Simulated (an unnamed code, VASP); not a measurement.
**C in VASP and in the unnamed code**

The input POSCAR:

```
C
1.0
   -0.0059337471      1.7741903940      1.7741903940
    1.7741903940     -0.0059337471      1.7741903940
    1.7741903940      1.7741903940     -0.0059337471
C
2
Direct
   -0.0000169120     -0.0000169120     -0.0000169120
    0.2500169120      0.2500169120      0.2500169120
```

The input INCAR.step1:

```
SYSTEM = C
PREC = Accurate ; ENCUT = 1430
ISMEAR = 0 ; SIGMA = 0.01
LREAL = .False. ; LASPH = .True.
NELM = 120 ; NBANDS = 11
GGA = PE ; ALGO = Normal
EDIFF = 1E-5 ; LWAVE = .True.
LCHARG = .False. ; GGA_COMPAT = .False.
```

INCAR.step2

```
SYSTEM = C
PREC = Accurate ; ENCUT = 1430
EDIFF = 1E-6 ; ISMEAR = 0
SIGMA = 0.01 ; LREAL = .False.
LASPH = .True. ; NELM = 120
ALGO = Normal ; ISIF = 2
LWAVE = .False. ; LCHARG = .True.
METAGGA = R2SCAN ; LMIXTAU = .True.
LELF = .True. ; LVHAR = .True.
NBANDS = 11 ; ISTART = 1
GGA_COMPAT = .False.
```

KPOINTS

```
Automatic mesh
0
Gamma
  12 12 12
  0 0 0
```

Input for the unnamed code:

```yaml
crystal:
  lattice:
    - [-0.0059337471, 1.774190394, 1.774190394]
    - [1.774190394, -0.0059337471, 1.774190394]
    - [1.774190394, 1.774190394, -0.0059337471]
  atoms:
    - { symbol: C, position: [-1.6912e-05, -1.6912e-05, -1.6912e-05] }
    - { symbol: C, position: [0.250016912, 0.250016912, 0.250016912] }
kpoints:
  mp_grid: { grid: [12, 12, 12] }
  band_path:
    path:
      - [0.0, 0.0, 0.0]
      - [0.5, 0.0, 0.5]
      - [0.625, 0.25, 0.625]
      - [0.375, 0.375, 0.75]
      - [0.5, 0.5, 0.5]
      - [0.5, 0.25, 0.75]
      - [0.001302, 0.364583, 0.364583]
    npoints: 1
hamiltonian:
  xc: r2scan
scf:
  occupations: { method: fixed }
  n_extra_bands: 4
output:
  forces: true
  stress: true
  eigenvalues: true
  write_density: true
  write_potential: true
  elf: true
  volumetric_format: npy
```

Change from the starting cell: shear_111 strain -0.5%.

Alike in both runs: task single point; functional r2SCAN; k mesh 12 × 12 × 12; no spin polarisation.

|  | VASP | unnamed code |
| --- | --- | --- |
| version | VASP 6.6.1 | unnamed code |
| potentials or method | VASP PAW PBE potentials, release 64 (C_h) | plane waves, PAW |
| plane-wave cutoff (eV) | 1430 | 500 |
| occupations | gaussian, width 0.01 eV | fixed |
| valence electrons in the cell | 8 | 8 |

The unnamed code gave:

| Property | Result |
| --- | --- |
| gap on the k mesh at the Fermi level (eV) | 4.39 |
| pressure (GPa) | 2.3 |
| traceless stress, the component that is largest in VASP (GPa) | 1.99 |
| rms of the force components (eV/Å) | 0.004 |

Which values does VASP return?

gap on the k mesh at the Fermi level (eV): 4.39; pressure (GPa): 1.7; traceless stress, the component that is largest in VASP (GPa): 1.99; rms of the force components (eV/Å): 0.004.

VASP's potentials were made for PBE, not for r2SCAN. Atom by atom the forces differ by 0.000 eV/Å (rms over components).

Cost of the runs:

|  | VASP | unnamed code |
| --- | --- | --- |
| wall time | not given | 1.1 s |
| run on | 1 core | 4 threads |
| processor | AMD EPYC 7R43 (Zen 3) | Arm Neoverse V1 |
| launch command | `mpirun -np 1 vasp_std > vasp.out` | `dft run input.yaml --threads 4 --pin off --max-ram 4608MiB --backend cpu --events-out ev --progress --plain --runs-dir out` |

Each time is that of a single run on a shared host, so it is rough. A time includes anything else that the run computed. The unnamed code was a development build.
